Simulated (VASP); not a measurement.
# MnO: single point with PBE-based screened hybrid with 25 % exact exchange

Crystal: MnO.

```xyz
2
Lattice="2.9310 -1.6923 0.0019 2.9310 1.6923 0.0019 -1.9559 0.0000 2.7622" Properties=species:S:1:pos:R:3 pbc="T T T"
Mn    1.9531    0.0000    1.3830
O     3.9076    0.0000    0.6934
```

- Program: VASP 6.6.1
- Task: single point
- Functional: PBE-based screened hybrid with 25 % exact exchange
- Potentials or basis: VASP PAW PBE potentials, release 64 (Mn_pv, O)
- Cutoff: 520 eV
- k mesh: 5 × 5 × 5
- Occupations: fermi-dirac, width 0.05 eV
- Spin: collinear spin, ferromagnetic start
- Starting moments: [4.0, 0.0] μB
- Dipole correction: no
- Grid for exact exchange (PRECFOCK): Normal
- Share of exact exchange: 0.25
- Further INCAR settings: ALGO = Normal; EDIFF = 1e-06; NBANDS = 20
- Screening parameter: 0.3 1/Å

The pressure is 0.7 GPa, the band gap on the k mesh is 0.04 eV and the net moment is 5.00 μB per cell. The site moments are Mn +4.55; O +0.15 μB and the valence electrons inside the program's atomic spheres are Mn 11.38; O 5.05.

Levels at points of the mesh, in eV from the valence-band top:
Spin up:
```
           k point  band 10  band 11  band 12  band 13  band 14  band 15
(0.00, 0.00, 0.00)     0.00     0.00     0.00     0.04    13.93    13.93
```
Spin down:
| k point | band 5 | band 6 | band 7 | band 8 | band 9 | band 10 |
| --- | --- | --- | --- | --- | --- | --- |
| (0.00, 0.00, 0.00) | -4.20 | -4.20 | -4.20 | 1.40 | 4.76 | 4.76 |

Wall time 30 min on 4 MPI ranks on AMD EPYC 7R13 Processor (Zen 3) (shared host), peak memory 0.28 GiB a rank.

Caveat: the k points lie up to 0.45 Å⁻¹ apart; the smearing spreads over this small gap; the PAW data sets were made with another functional, which shifts forces and pressure a little; a cell with one magnetic atom can't hold antiferromagnetic order, which such compounds often take.
